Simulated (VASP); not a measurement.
# PdSeO in VASP: notebook, part 2 of 2

VASP 6.6.1.

## (3) Single point, PBEsol

This run uses another cell than the first one.

The input, INCAR:

```
PREC     = Accurate       # precision mode
ENCUT    = 520            # plane-wave cutoff, eV
EDIFF    = 1E-7           # SCF threshold, eV
ISMEAR   = -1             # smearing method
SIGMA    = 0.02           # smearing width, eV
LREAL    = False          # projectors in reciprocal space
LASPH    = True           # aspherical terms in the spheres
NELM     = 60             # most SCF steps
ALGO     = Normal         # electronic algorithm
ISIF     = 2              # what is computed and relaxed
LWAVE    = False          # write WAVECAR
LCHARG   = False          # write CHGCAR
LDIPOL   = True         
IDIPOL   = 3            
DIPOL    = 0.5 0.5 0.302
GGA      = PS             # functional
NBANDS   = 18             # bands
```

The input, KPOINTS:

```
Automatic mesh
0
Gamma
  12 12 1
```

The input, POSCAR:

```
PdSeO
1.0
    3.0871792262      0.0000000000      0.0000000000
   -1.5435896131      2.6735756359      0.0000000000
    0.0000000000      0.0000000000     29.7664869208
Pd O Se
1 1 1
Direct
    0.3333333333      0.6666666667      0.3110816913
    0.6666666667      0.3333333333      0.3475580548
    0.6666666667      0.3333333333      0.2484206024
```

Potentials or basis: VASP PAW PBE potentials, release 64 (Pd, O, Se).

The run is started by

```sh
$ cat potpaw_PBE.64/Pd/POTCAR potpaw_PBE.64/O/POTCAR potpaw_PBE.64/Se/POTCAR > POTCAR
$ mpirun -np 1 vasp_std > vasp.out
```

OUTCAR:

```text
PREC = Accurate
   ENCUT = 520
   EDIFF = 1E-7
   ISMEAR = -1
   LREAL = False
   LASPH = True
   NELM = 60
   ISIF = 2
   GGA = PS

 ion  position               nearest neighbor table
   1  0.333  0.667  0.311-   2 2.09   2 2.09   2 2.09   3 2.58   3 2.58   3 2.58
   2  0.667  0.333  0.348-   1 2.09   1 2.09   1 2.09
   3  0.667  0.333  0.248-   1 2.58   1 2.58   1 2.58

  LATTYP: Found a hexagonal cell.
 ALAT       =     3.0871792262
 C/A-ratio  =     9.6419691698

  Lattice vectors:

 A1 = (   3.0871792262,   0.0000000000,   0.0000000000)
 A2 = (  -1.5435896131,   2.6735756359,   0.0000000000)
 A3 = (   0.0000000000,   0.0000000000,  29.7664869208)

Analysis of symmetry for initial positions (statically):
=====================================================================
 Subroutine PRICEL returns:
 Original cell was already a primitive cell.

 Routine SETGRP: Setting up the symmetry group for a
 hexagonal supercell.

 Subroutine GETGRP returns: Found  6 space group operations
 (whereof  6 operations were pure point group operations)
 out of a pool of 24 trial point group operations.

The static configuration has the point symmetry C_3v.

Analysis of symmetry for dynamics (positions and initial velocities):
=====================================================================
 Subroutine PRICEL returns:
 Original cell was already a primitive cell.

 Routine SETGRP: Setting up the symmetry group for a
 hexagonal supercell.

 Subroutine GETGRP returns: Found  6 space group operations
 (whereof  6 operations were pure point group operations)
 out of a pool of 24 trial point group operations.

The dynamic configuration has the point symmetry C_3v.

 Subroutine INISYM returns: Found  6 space group operations
 (whereof  6 operations are pure point group operations),
 and found     1 'primitive' translations

----------------------------------------------------------------------------------------

[... 113 lines left out ...]
   GGA     = PS    functional components
   LHFCALC =     F    Hartree Fock is set to
   AEXX    =    0.0000 exact exchange contribution
   IVDW    =     0    specifies the selected vdW correction
   LEPSILON=     F    determine dielectric tensor
   LRPA    =     F    only Hartree local field effects (RPA)
 non-spin polarized calculation
  energy-cutoff  :      520.00
  volume of cell :      245.69
 maximum number of plane-waves:      6660
 NGX is ok and might be reduce to    24
   NGX = 11   NGY = 11   NGZ =111

 dipolmoment           0.000000      0.000000     -0.016584 electrons x Angstroem

 number of electron      22.0000003 magnetization

 dipolmoment           0.000000      0.000000      0.117012 electrons x Angstroem

 Free energy of the ion-electron system (eV)
  ---------------------------------------------------
  ext. energy  EPLUGINS =         0.00000000
  ---------------------------------------------------
  free energy    TOTEN  =       -14.22198590 eV

  energy without entropy =      -14.20840975  energy(sigma->0) =      -14.21519783

 E-fermi :  -3.7017     XC(G=0):  -2.4580

 val. band max:       -3.7054664279   @ k =   0.1667   0.0833   0.0000
 cond. band min:      -3.6756942447   @ k =   0.2500   0.0000   0.0000
 fundamental gap:      0.0297721832
 Fermi energy:        -3.7016513953

 k-point     1 :       0.0000    0.0000    0.0000
  band No.  band energies     occupation
      1     -22.0361      2.00000
      2     -18.9476      2.00000
      3     -10.1337      2.00000
      4      -9.0932      2.00000
      5      -9.0932      2.00000
      6      -7.9056      2.00000
[... 376 lines left out ...]
      5      -8.7073      2.00000
      6      -8.6659      2.00000
[... 10 lines left out ...]
     17       6.4496      0.00000
     18       7.0427      0.00000

------------------------ aborting loop because EDIFF is reached ----------------------------------------

 vacuum level on the upper side and lower side of the slab       (xc-potential included)         1.210        -1.273

  FORCE on cell =-STRESS in cart. coord.  units (eV):
  Direction    XX          YY          ZZ          XY          YZ          ZX
  --------------------------------------------------------------------------------------
  -------------------------------------------------------------------------------------
  Total        0.0244905      0.0244905      0.0108919      0.0000000      0.0000000      0.0000000
  in kB        0.1597082      0.1597082      0.0710284      0.0000000      0.0000000      0.0000000
  external PRESSURE =       0.1301482 kB  Pullay stress =       0.0000000 kB

 VOLUME and BASIS-vectors are now :
 -----------------------------------------------------------------------------
  energy-cutoff  :      520.00
  volume of cell :      245.69
      direct lattice vectors                 reciprocal lattice vectors
     3.087179226  0.000000000  0.000000000     0.323920293  0.187015468  0.000000000
    -1.543589613  2.673575636  0.000000000     0.000000000  0.374030937  0.000000000
     0.000000000  0.000000000 29.766486921     0.000000000  0.000000000  0.033594828

 POSITION                                       TOTAL-FORCE (eV/Angst)
 -----------------------------------------------------------------------------------
     -0.00000      1.78238      9.25981         0.000000     -0.000000      0.008951
      1.54359      0.89119     10.34558        -0.000000      0.000000      0.006877
      1.54359      0.89119      7.39461         0.000000      0.000000     -0.015828
 -----------------------------------------------------------------------------------
    total drift:                               -0.000000      0.000000     -0.000293

  FREE ENERGIE OF THE ION-ELECTRON SYSTEM (eV)
  ---------------------------------------------------
  free  energy   TOTEN  =       -14.2219858965 eV

  energy  without entropy=      -14.2084097549  energy(sigma->0) =      -14.21519783

 vacuum level on the upper side and lower side of the slab         3.411         0.851
```

OSZICAR:

```text
N       E                     dE             d eps       ncg     rms          rms(c)
DAV:   1     0.179758261360E+03    0.17976E+03   -0.77800E+03   684   0.900E+02
DAV:   2     0.342297362246E+01   -0.17634E+03   -0.16478E+03  1012   0.188E+02
DAV:   3    -0.165086697601E+02   -0.19932E+02   -0.19532E+02   840   0.785E+01
[... 19 lines left out ...]
DAV:  23    -0.142219834594E+02   -0.25859E-05   -0.78212E-08   670   0.140E-03    0.403E-04
DAV:  24    -0.142219847629E+02   -0.13035E-05   -0.14850E-08   680   0.512E-04    0.203E-04
DAV:  25    -0.142219855333E+02   -0.77047E-06   -0.11499E-08   642   0.459E-04    0.111E-04
DAV:  26    -0.142219858354E+02   -0.30210E-06   -0.34274E-09   630   0.275E-04    0.573E-05
DAV:  27    -0.142219858965E+02   -0.61068E-07   -0.47680E-10   686   0.129E-04
   1 F= -.14221986E+02 E0= -.14215198E+02  d E =-.135761E-01
```

stdout:

```text
POSCAR found type information on POSCAR PdO Se
 POSCAR found :  3 types and       3 ions
 scaLAPACK will be used
 -----------------------------------------------------------------------------
|                                                                             |
|                                                                             |
|     You enforced a specific xc type in the INCAR file but a different       |
|     I HOPE YOU KNOW WHAT YOU ARE DOING!                                     |
|                                                                             |
 -----------------------------------------------------------------------------

 LDA part: xc-table for (Slater+PW92), standard interpolation
 POSCAR, INCAR and KPOINTS ok, starting setup
 FFT: planning ... GRIDC
 FFT: planning ... GRID_SOFT
 FFT: planning ... GRID
 WAVECAR not read
 entering main loop
```

It took 1.8 min on 1 thread of Intel Xeon Platinum 8488C (Sapphire Rapids), shared host; peak memory 0.41 GiB.

What came out:

| Item | Value |
| --- | --- |
| Free energy | -14.2220 eV |
| Largest force | 0.016 eV/Å |
| Band gap on the k mesh | zero (bands 11 and 12 overlap by 0.47 eV) |

Forces in eV/Å, atoms in the order of the input:
```
Pd   0.000  0.000  0.009
O    0.000  0.000  0.007
Se   0.000  0.000 -0.016
```

Caveat: the PAW data sets were made with another functional, which shifts forces and pressure a little.

## (4) Single point, PBE

This run uses another cell than the first one.

The input, INCAR:

```
SYSTEM = PdSeO
PREC     = Accurate       ! precision mode
ENCUT    = 520            ! plane-wave cutoff, eV
EDIFF    = 1E-7           ! SCF threshold, eV
ISMEAR   = -1             ! smearing method
SIGMA    = 0.02           ! smearing width, eV
LREAL    = .False.        ! projectors in reciprocal space
LASPH    = .True.         ! aspherical terms in the spheres
NELM     = 60             ! most SCF steps
ALGO     = Normal         ! electronic algorithm
ISIF     = 2              ! what is computed and relaxed
LWAVE    = .False.        ! write WAVECAR
LCHARG   = .True.         ! write CHGCAR
LDIPOL   = .True.       
IDIPOL   = 3            
DIPOL    = 0.5 0.5 0.302
GGA      = PE             ! functional
LELF     = .True.         ! ELF
LVHAR    = .True.       
LVACPOTAV= .True.       
NBANDS   = 18             ! bands
```

The input, KPOINTS:

```
Automatic mesh
0
Gamma
  12 12 1
  0 0 0
```

The input, POSCAR:

```
PdSeO
1.0
    3.1655834627      0.0000000000      0.0000000000
   -1.5827917313      2.7414756965      0.0000000000
    0.0000000000      0.0000000000     29.7664869208
Pd O Se
1 1 1
Direct
    0.3333333333      0.6666666667      0.3108788651
    0.6666666667      0.3333333333      0.3472841539
    0.6666666667      0.3333333333      0.2488973295
```

The run is started by

```sh
$ cat potpaw_PBE.64/Pd/POTCAR potpaw_PBE.64/O/POTCAR potpaw_PBE.64/Se/POTCAR > POTCAR
$ mpirun -np 1 vasp_std > vasp.out
```

Run time: 1.8 min. Hardware: 1 thread of Intel Xeon Platinum 8488C (Sapphire Rapids), shared host; peak memory 0.4 GiB.

It converged, with:

| Property | Result |
| --- | --- |
| Free energy | -12.8267 eV |
| Largest force | 0.007 eV/Å |
| Band gap on the k mesh | zero (bands 11 and 12 overlap by 0.36 eV) |

Forces on the atoms (eV/Å):
```
Pd   0.000  0.000  0.005
O    0.000  0.000  0.003
Se   0.000  0.000 -0.007
```

Levels at points of the mesh, in eV from the Fermi level:
```csv
k point,band 9,band 10,band 11,band 12,band 13,band 14
"(0.00, 0.00, 0.00)",-0.92,0.20,0.20,1.79,1.79,3.47
"(0.50, 0.00, 0.00)",-2.12,-1.30,-1.02,0.32,1.10,4.84
```

## (5) Summary

```csv
level,potentials or basis,cell,gap on the mesh (eV),largest force (eV/Å)
LDA,"VASP PAW LDA potentials, release 64 (Pd, O, Se)","a = 3.059, b = 3.059, c = 29.766 Å, angles 90.0, 90.0, 120.0°, 3 atoms, atomic positions A",none,0.04
PBEsol,"VASP PAW PBE potentials, release 64 (Pd, O, Se)","a = 3.087, b = 3.087, c = 29.766 Å, angles 90.0, 90.0, 120.0°, 3 atoms, atomic positions B",none,0.02
PBE,"VASP PAW PBE potentials, release 64 (Pd, O, Se)","a = 3.166, b = 3.166, c = 29.766 Å, angles 90.0, 90.0, 120.0°, 3 atoms, atomic positions C",none,0.01
```

Alike in all rows: task single point; no spin polarisation; k mesh 12 × 12 × 1; cutoff (eV) 520; smearing fermi-dirac 0.02 eV.

Caveats: the PAW data sets were made with another functional, which shifts forces and pressure a little (at least some runs).

Total energies depend on the potentials used, so only differences within one code and one set of settings carry meaning.

The gap in the log of VASP goes by the Fermi energy; the results here count the filled bands.